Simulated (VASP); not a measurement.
Wanted: the native input for a VASP 6.6.1 run.

```yaml
Task: electric field gradients
Functional: PBE
Potentials_or_basis: VASP PAW PBE potentials, release 64 (Sn_d, O)
Cutoff: 520 eV
k_mesh: 11 × 11 × 11
Occupations: fermi-dirac, width 0.05 eV
Spin: no spin polarisation
Dipole_correction: no
Further_INCAR_settings: ALGO = Normal; EDIFF = 1e-08; NBANDS = 20
```

The structure of SnO2 (fluorite type) lies in POSCAR:

```
SnO2
1.0
    0.0000000000      2.5717083117      2.5717083117
    2.5717083117      0.0000000000      2.5717083117
    2.5717083117      2.5717083117      0.0000000000
Sn O
1 2
Direct
    0.0000000000      0.0000000000      0.0000000000
    0.2500000000      0.2500000000      0.2500000000
    0.7500000000      0.7500000000      0.7500000000
```

One way to write it, as run:

INCAR

```
SYSTEM = SnO2
PREC = Accurate
ENCUT = 520
EDIFF = 1E-8
ISMEAR = -1
SIGMA = 0.05
LREAL = .False.
LASPH = .True.
NELM = 120
ALGO = Normal
ISIF = 2
LWAVE = .False.
LCHARG = .False.
GGA = PE
LEFG = .True.
NBANDS = 20
GGA_COMPAT = .False.
```

KPOINTS

```
Automatic mesh
0
Gamma
  11 11 11
  0 0 0
```

Potentials or basis: VASP PAW PBE potentials, release 64 (Sn_d, O).

The run is started by

```sh
$ cat potpaw_PBE.64/Sn_d/POTCAR potpaw_PBE.64/O/POTCAR > POTCAR
$ mpirun -np 1 vasp_std > vasp.out
```

It gave:

```json
{"Pressure": "0.5 GPa", "Band gap on the k mesh": "zero (bands 13 and 14 overlap by 0.10 eV)", "Largest electric field gradient by atom": "under 0.05 V/Å² on every atom"}
```

Caveat: semilocal functionals underestimate gaps, and a narrow one can read as zero; spin-orbit coupling is left out, which moves the levels of the heavy elements.

It took 46 s on 1 thread of AMD EPYC 7R13 Processor (Zen 3) (shared host), peak memory 0.15 GiB.
